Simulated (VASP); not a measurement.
# Ga14SnAs16 (a cell with a defect) in VASP: single point with PBE

Aim: the single point of Ga14SnAs16 (a cell with a defect) with PBE.

Program: VASP 6.6.1. These are calculated values, not measurements. Logs are shortened: lines on timing, memory, paths and dates and some standing lists are left out, and cuts for length are marked.

**1. The cell of the first run**

The cell holds a defect, 31 atoms: a = 9.812 Å, b = 9.812 Å, c = 9.812 Å, α = 109.47°, β = 109.47°, γ = 109.47°.

**2. Single point, PBE**

Contents of INCAR:

```
PREC = Accurate
ENCUT = 400
EDIFF = 1E-6
ISMEAR = -1
SIGMA = 0.01
LREAL = Auto
LASPH = T
NELM = 120
ALGO = Normal
ISIF = 2
LWAVE = F
LCHARG = F
GGA = PE
NELECT = 278.0
NBANDS = 159
GGA_COMPAT = F
```

Contents of KPOINTS:

```
Automatic mesh
0
Gamma
  2 2 2
  0.5 0.5 0.5
```

Contents of POSCAR:

```
Ga14SnAs16
1.0
   -5.6649742000      5.6649742000     -5.6649742000
    5.6649742000      5.6649742000      5.6649742000
    5.6649742000     -5.6649742000     -5.6649742000
Sn Ga As
1 14 16
Direct
    0.0131328000      0.0122530900      0.0110815600
   -0.0016916900      0.2559181100      0.7376339000
   -0.0010045700      0.4868322700      0.5008941700
    0.0150497900      0.7604871500      0.2698615800
    0.2566239200     -0.0022468900      0.7376562300
    0.2534872200      0.4927430800      0.2499394600
    0.2563872600      0.7503047500      0.0013926600
    0.4876677700     -0.0020773300      0.5009016800
    0.4934558800      0.2528146700      0.2500137800
    0.5034242700      0.5025182900     -0.0112518300
    0.4992227400      0.7357242600      0.7487148100
    0.7610600500      0.0144026000      0.2698547100
    0.7512640600      0.2555125100      0.0014550100
    0.7364092200      0.4985380400      0.7486704800
    0.7468349100      0.7458709500      0.4949865800
    0.0032698000      0.0025614100      0.7374215700
    0.0308502400      0.2509761200      0.5010687600
    0.0042309000      0.5004573700      0.2541972100
    0.0009491300      0.7379604000      0.0030853300
    0.2519671000      0.0300783700      0.5010924100
    0.2650456800      0.2643368200      0.2961455400
    0.2525627300      0.4981272500     -0.0005468400
    0.2504679300      0.7477489400      0.7480628300
    0.5010641800      0.0034361300      0.2541798600
    0.4990657500      0.2517486700     -0.0004579500
    0.4709808100      0.4702702500      0.7199260400
    0.5005430500      0.7509202600      0.5015707200
    0.7388500000      0.0001221100      0.0030987700
    0.7483866500      0.2497268800      0.7480464600
    0.7518754500      0.4996340600      0.5015716700
    0.7518690800      0.7511938900      0.2481249400
```

Potentials or basis: VASP PAW PBE potentials, release 64 (Sn_d, Ga_d, As).

Command:

```console
cat potpaw_PBE.64/Sn_d/POTCAR potpaw_PBE.64/Ga_d/POTCAR potpaw_PBE.64/As/POTCAR > POTCAR
mpirun -np 1 vasp_std > vasp.out
```

OUTCAR:

```text
PREC = Accurate
   ENCUT = 400
   EDIFF = 1E-6
   ISMEAR = -1
   LREAL = Auto
   LASPH = T
   NELM = 120
   ISIF = 2
   GGA = PE
   NELECT = 278.0

 ion  position               nearest neighbor table
   1  0.013  0.012  0.011-  21 2.60  16 2.62  19 2.63  28 2.63
   2  0.998  0.256  0.738-  17 2.43  29 2.47  22 2.49  16 2.50
   3  0.999  0.487  0.501-  17 2.44  30 2.47  18 2.48  23 2.49
   4  0.015  0.760  0.270-  20 2.44  18 2.47  31 2.49  19 2.50
   5  0.257  0.998  0.738-  20 2.43  23 2.47  25 2.49  16 2.50
   6  0.253  0.493  0.250-  21 2.46  22 2.47  27 2.48  18 2.49
[... 8 lines left out ...]
  15  0.747  0.746  0.495-  30 2.45  27 2.46  31 2.46  16 2.47
  16  0.003  0.003  0.737-  15 2.47   5 2.50   2 2.50   1 2.62
  17  0.031  0.251  0.501-   2 2.43  12 2.44   3 2.44
  18  0.004  0.500  0.254-  13 2.46   4 2.47   3 2.48   6 2.49
  19  0.001  0.738  0.003-   7 2.47  14 2.49   4 2.50   1 2.63
  20  0.252  0.030  0.501-   5 2.43   4 2.44   8 2.44
  21  0.265  0.264  0.296-   9 2.46   6 2.46   1 2.60
  22  0.253  0.498  0.999-   7 2.46   6 2.47   2 2.49  10 2.49
  23  0.250  0.748  0.748-   7 2.46   5 2.47  11 2.48   3 2.49
  24  0.501  0.003  0.254-   7 2.46  12 2.47   8 2.49   9 2.49
  25  0.499  0.252  1.000-  13 2.46   9 2.47  10 2.48   5 2.49
  26  0.471  0.470  0.720-  14 2.43  11 2.43  10 2.44
  27  0.501  0.751  0.502-  15 2.46   8 2.47   6 2.48  11 2.48
  28  0.739  0.000  0.003-  13 2.47  11 2.49  12 2.50   1 2.63
  29  0.748  0.250  0.748-  13 2.46   2 2.47  14 2.48   8 2.49
  30  0.752  0.500  0.502-  15 2.45   3 2.47   9 2.48  14 2.48
  31  0.752  0.751  0.248-  15 2.46  10 2.48   4 2.49  12 2.49

  LATTYP: Found a body centered cubic cell.
 ALAT       =    11.3299484000

  Lattice vectors:

 A1 = (  -5.6649742000,   5.6649742000,  -5.6649742000)
 A2 = (   5.6649742000,   5.6649742000,   5.6649742000)
 A3 = (   5.6649742000,  -5.6649742000,  -5.6649742000)

Analysis of symmetry for initial positions (statically):
=====================================================================
 Subroutine PRICEL returns:
 Original cell was already a primitive cell.

 Routine SETGRP: Setting up the symmetry group for a
 body centered cubic supercell.

 Subroutine GETGRP returns: Found  1 space group operations
 (whereof  1 operations were pure point group operations)
 out of a pool of 48 trial point group operations.

The static configuration has the point symmetry C_1 .

Analysis of symmetry for dynamics (positions and initial velocities):
=====================================================================
 Subroutine PRICEL returns:
 Original cell was already a primitive cell.

 Routine SETGRP: Setting up the symmetry group for a
 body centered cubic supercell.

 Subroutine GETGRP returns: Found  1 space group operations
 (whereof  1 operations were pure point group operations)
 out of a pool of 48 trial point group operations.

The dynamic configuration has the point symmetry C_1 .

 Subroutine INISYM returns: Found  1 space group operations
 (whereof  1 operations are pure point group operations),
 and found     1 'primitive' translations

----------------------------------------------------------------------------------------

                                     Primitive cell

  volume of cell :     727.1999

  direct lattice vectors                    reciprocal lattice vectors
    -5.664974200  5.664974200 -5.664974200     0.000000000  0.088261655 -0.088261655
     5.664974200  5.664974200  5.664974200     0.088261655  0.088261655  0.000000000
     5.664974200 -5.664974200 -5.664974200     0.088261655  0.000000000 -0.088261655

  length of vectors
     9.812023138  9.812023138  9.812023138     0.124820830  0.124820830  0.124820830

  position of ions in fractional coordinates (direct lattice)
     0.013132800  0.012253090  0.011081560
     0.998308310  0.255918110  0.737633900
     0.998995430  0.486832270  0.500894170
     0.015049790  0.760487150  0.269861580
     0.256623920  0.997753110  0.737656230
     0.253487220  0.492743080  0.249939460
[... 23 lines left out ...]
     0.751875450  0.499634060  0.501571670
     0.751869080  0.751193890  0.248124940

  ion indices of the primitive-cell ions
   primitive index   ion index
                 1           1
                 2           2
                 3           3
                 4           4
                 5           5
                 6           6
[... 23 lines left out ...]
                30          30
                31          31

----------------------------------------------------------------------------------------

 KPOINTS: Automatic mesh

Automatic generation of k-mesh.
 Grid dimensions read from file:
 generate k-points for:    2    2    2

 Generating k-lattice:

  Cartesian coordinates                     Fractional coordinates (reciprocal lattice)
     0.000000000  0.044130828 -0.044130828     0.500000000  0.000000000  0.000000000
     0.044130828  0.044130828  0.000000000     0.000000000  0.500000000  0.000000000
     0.044130828  0.000000000 -0.044130828     0.000000000  0.000000000  0.500000000

  Length of vectors
     0.062410415  0.062410415  0.062410415

  Shift w.r.t. Gamma in fractional coordinates (k-lattice)
     0.500000000  0.500000000  0.500000000

 Subroutine IBZKPT returns following result:
 ===========================================

 Found      4 irreducible k-points:

 Following reciprocal coordinates:
            Coordinates               Weight
  0.250000  0.250000  0.250000      2.000000
 -0.250000  0.250000  0.250000      2.000000
  0.250000 -0.250000  0.250000      2.000000
  0.250000  0.250000 -0.250000      2.000000
   k-points           NKPTS =      4   k-points in BZ     NKDIM =      4   number of bands    NBANDS=    159
   number of dos      NEDOS =    301   number of ions     NIONS =     31
   total plane-waves  NPLWV = 262144
   dimension x,y,z NGX =    64 NGY =   64 NGZ =   64
   dimension x,y,z NGXF=   128 NGYF=  128 NGZF=  128
   ions per type =               1  14  16
   NGX,Y,Z   is equivalent  to a cutoff of  10.84, 10.84, 10.84 a.u.
   NGXF,Y,Z  is equivalent  to a cutoff of  21.69, 21.69, 21.69 a.u.
 SYSTEM =  unknown system
   PREC   = accura    normal or accurate (medium, high low for compatibility)
   ISTART =      0    job   : 0-new  1-cont  2-samecut
   ICHARG =      2    charge: 1-file 2-atom 10-const
   ISPIN  =      1    spin polarized calculation?
   LNONCOLLINEAR =      F non collinear calculations
   LSORBIT =      F    spin-orbit coupling
   LASPH  =      T    aspherical Exc in radial PAW
   ENCUT  =  400.0 eV  29.40 Ry    5.42 a.u.  16.00 16.00 16.00*2*pi/ulx,y,z
   NELM   =    120;   NELMIN=  2; NELMDL= -5     # of ELM steps
   EDIFF  = 0.1E-05   stopping-criterion for ELM
   LREAL  =      T    real-space projection
   EDIFFG = 0.1E-04   stopping-criterion for IOM
   NSW    =      0    number of steps for IOM
   IBRION =     -1    ionic relax: 0-MD 1-quasi-New 2-CG
   NFREE  =      0    steps in history (QN), initial steepest desc. (CG)
   ISIF   =      2    stress and relaxation
   ISYM   =      2    0-nonsym 1-usesym 2-fastsym
   POTIM  = 0.5000    time-step for ionic-motion
   TEBEG  =    0.0;   TEEND  =   0.0 temperature during run
   PSTRESS=    0.0 pullay stress
   NELECT =     278.0000    total number of electrons
   NUPDOWN=      -1.0000    fix difference up-down
   EMIN   =  10.00;   EMAX   =-10.00  energy-range for DOS
   EFERMI =   0.00;   METHOD = LEGACY
   ISMEAR =    -1;   SIGMA  =   0.01  broadening in eV -4-tet -1-fermi 0-gaus
   EFERMI_NEDOS =   21; number of points for ismear=-14 and -15
   IALGO  =     38    algorithm
   IMIX   =      4    mixing-type and parameters
     AMIX     =   0.40;   BMIX     =  1.00
     AMIX_MAG =   1.60;   BMIX_MAG =  1.00
  volume/ion in A,a.u.               =      23.46       158.30
  Fermi-wavevector in a.u.,A,eV,Ry     =   1.188152  2.245281 19.207400  1.411704
  Thomas-Fermi vector in A             =   2.324287
   LORBIT       =      0    0 simple, 1 ext, 2 COOP (PROOUT), +10 PAW based schemes
   GGA     = PE    functional components
   LHFCALC =     F    Hartree Fock is set to
   AEXX    =    0.0000 exact exchange contribution
   IVDW    =     0    specifies the selected vdW correction
   LEPSILON=     F    determine dielectric tensor
   LRPA    =     F    only Hartree local field effects (RPA)
 non-spin polarized calculation
  energy-cutoff  :      400.00
  volume of cell :      727.20
 maximum number of plane-waves:     13258
   NGX = 31   NGY = 31   NGZ = 31

 number of electron     277.9999999 magnetization

 Free energy of the ion-electron system (eV)
  ---------------------------------------------------
  ext. energy  EPLUGINS =         0.00000000
  ---------------------------------------------------
  free energy    TOTEN  =      -119.50794608 eV

  energy without entropy =     -119.50794608  energy(sigma->0) =     -119.50794608

 E-fermi :   3.9538     XC(G=0):  -9.5438

 val. band max:        3.7143528211   @ k =   0.2500   0.2500   0.2500
 cond. band min:       5.0682833278   @ k =   0.2500   0.2500   0.2500
 fundamental gap:      1.3539305067
 Fermi energy:         3.9538351775

 k-point     1 :       0.2500    0.2500    0.2500
  band No.  band energies     occupation
      1     -17.8849      2.00000
      2     -17.8829      2.00000
      3     -17.8588      2.00000
      4     -17.8280      2.00000
      5     -17.8247      2.00000
      6     -11.0783      2.00000
[... 143 lines left out ...]
    150       5.9981      0.00000
    151       6.0631      0.00000

 k-point     2 :      -0.2500    0.2500    0.2500
  band No.  band energies     occupation
      1     -17.8849      2.00000
      2     -17.8829      2.00000
      3     -17.8588      2.00000
      4     -17.8280      2.00000
      5     -17.8247      2.00000
      6     -11.0791      2.00000
[... 143 lines left out ...]
    150       6.6455      0.00000
    151       6.7331      0.00000

 k-point     3 :       0.2500   -0.2500    0.2500
  band No.  band energies     occupation
      1     -17.8849      2.00000
      2     -17.8829      2.00000
      3     -17.8588      2.00000
      4     -17.8280      2.00000
      5     -17.8247      2.00000
      6     -11.0791      2.00000
[... 143 lines left out ...]
    150       6.6455      0.00000
    151       6.7332      0.00000

 k-point     4 :       0.2500    0.2500   -0.2500
  band No.  band energies     occupation
      1     -17.8849      2.00000
      2     -17.8829      2.00000
      3     -17.8588      2.00000
      4     -17.8280      2.00000
      5     -17.8247      2.00000
      6     -11.0788      2.00000
[... 143 lines left out ...]
    150       6.5669      0.00000
    151       6.7093      0.00000
 [bands above 151 left out]

------------------------ aborting loop because EDIFF is reached ----------------------------------------

  FORCE on cell =-STRESS in cart. coord.  units (eV):
  Direction    XX          YY          ZZ          XY          YZ          ZX
  --------------------------------------------------------------------------------------
  -------------------------------------------------------------------------------------
  Total       26.6167395     26.9379266     26.6137364      0.1656452     -0.1533516      0.2900788
  in kB       58.6423866     59.3500306     58.6357700      0.3649520     -0.3378665      0.6391059
  external PRESSURE =      58.8760624 kB  Pullay stress =       0.0000000 kB

 VOLUME and BASIS-vectors are now :
 -----------------------------------------------------------------------------
  energy-cutoff  :      400.00
  volume of cell :      727.20
      direct lattice vectors                 reciprocal lattice vectors
    -5.664974200  5.664974200 -5.664974200     0.000000000  0.088261655 -0.088261655
     5.664974200  5.664974200  5.664974200     0.088261655  0.088261655  0.000000000
     5.664974200 -5.664974200 -5.664974200     0.088261655  0.000000000 -0.088261655

 POSITION                                       TOTAL-FORCE (eV/Angst)
 -----------------------------------------------------------------------------------
      0.05779      0.08103     -0.06776        -0.001725      0.040544      0.003188
     -0.02694      2.92648     -8.38430         0.016305     -0.019702      0.000586
     -0.06384      5.57962     -5.73894         0.017817     -0.025802      0.016179
      5.75164      2.86464      2.69412        -0.020921      0.000764     -0.008398
      8.37728      2.92721      0.01967        -0.003643     -0.021741     -0.021431
      2.77128      2.81147     -0.06052        -0.037764      0.006181      0.021032
[... 23 lines left out ...]
      1.41245      4.24838     -4.27033        -0.017257      0.002892     -0.031163
      1.40180      7.10919     -1.40945        -0.018199      0.004411      0.018000
 -----------------------------------------------------------------------------------
    total drift:                                0.006842      0.010775     -0.009214

  FREE ENERGIE OF THE ION-ELECTRON SYSTEM (eV)
  ---------------------------------------------------
  free  energy   TOTEN  =      -119.5079460768 eV

  energy  without entropy=     -119.5079460768  energy(sigma->0) =     -119.50794608
```

Wall time 23 min (1 thread of Intel Xeon 8259CL, shared host); peak memory 0.67 GiB.

What came out:

- Free energy: -119.5079 eV
- Largest force: 0.180 eV/Å

Forces on the atoms (eV/Å):
```
Sn  -0.002  0.041  0.003
Ga   0.016 -0.020  0.001
Ga   0.018 -0.026  0.016
Ga  -0.021  0.001 -0.008
Ga  -0.004 -0.022 -0.021
Ga  -0.038  0.006  0.021
Ga   0.013  0.003  0.016
Ga  -0.014 -0.022 -0.015
Ga  -0.025  0.006  0.036
Ga   0.010  0.011 -0.007
Ga   0.022  0.038 -0.031
Ga   0.004  0.001  0.017
Ga  -0.012  0.004 -0.009
Ga   0.030  0.037 -0.024
Ga   0.016  0.009 -0.011
As  -0.010  0.003  0.007
As  -0.094  0.105 -0.086
As   0.012  0.014  0.003
As  -0.007 -0.030  0.008
As   0.089  0.107  0.099
As   0.097 -0.113 -0.101
As  -0.007 -0.028 -0.022
As   0.004  0.007  0.027
As   0.005  0.011 -0.012
As   0.019 -0.028  0.009
As  -0.082 -0.098  0.078
As   0.033  0.006  0.015
As  -0.011 -0.031  0.008
As  -0.026  0.003 -0.002
As  -0.017  0.003 -0.031
As  -0.018  0.004  0.018
```

Caveat: the cell carries a net charge on a neutralising background, which shifts energy and pressure; the cell is charged against a uniform background, so pressure and absolute levels hang on convention; spin-orbit coupling is left out, which moves the levels of the heavy elements.
